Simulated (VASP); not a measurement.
Write the native input for VASP 6.6.1 that does the following.

```yaml
Task: single point
Functional: PBE
Potentials_or_basis: VASP PAW PBE potentials, release 64 (I, Ag)
Cutoff: 500 eV
k_mesh: 7 × 7 × 7
Occupations: fermi-dirac, width 0.05 eV
Spin: no spin polarisation
Dipole_correction: no
Further_INCAR_settings: ALGO = Normal; EDIFF = 1e-06; NBANDS = 16
```

The structure of AgI lies in POSCAR:

```
AgI
1.0
    0.0000000000      3.2147778690      3.2147778690
    3.2147778690      0.0000000000      3.2147778690
    3.2147778690      3.2147778690      0.0000000000
I Ag
1 1
Direct
    0.7500000000      0.7500000000      0.7500000000
    0.0000000000      0.0000000000      0.0000000000
```

This cell differs from its parent crystal: volume scaled by 0.98.

The input as run:

INCAR

```
  ALGO = Normal
  EDIFF = 1E-6
  ENCUT = 500
  GGA = PE
  GGA_COMPAT = F
  ISIF = 2
  ISMEAR = -1
  LASPH = T
  LCHARG = T
  LELF = T
  LREAL = F
  LVHAR = T
  LWAVE = F
  NBANDS = 16
  NELM = 120
  PREC = Accurate
  SIGMA = 0.05
```

KPOINTS

```
k-points
0
Gamma
  7 7 7
```

Potentials or basis: VASP PAW PBE potentials, release 64 (I, Ag).

Launch:

```sh
$ cat potpaw_PBE.64/I/POTCAR potpaw_PBE.64/Ag/POTCAR > POTCAR
$ mpirun -np 1 vasp_std > vasp.out
```

Results of the run:

```yaml
Pressure: 3.0 GPa
Band_gap_on_the_k_mesh: 1.34 eV, direct
```

Caveat: spin-orbit coupling is left out, which moves the levels of the heavy elements.

Run time: 33 s on 1 thread of Intel Xeon 8259CL, with other jobs on the host, peak memory 0.21 GiB.
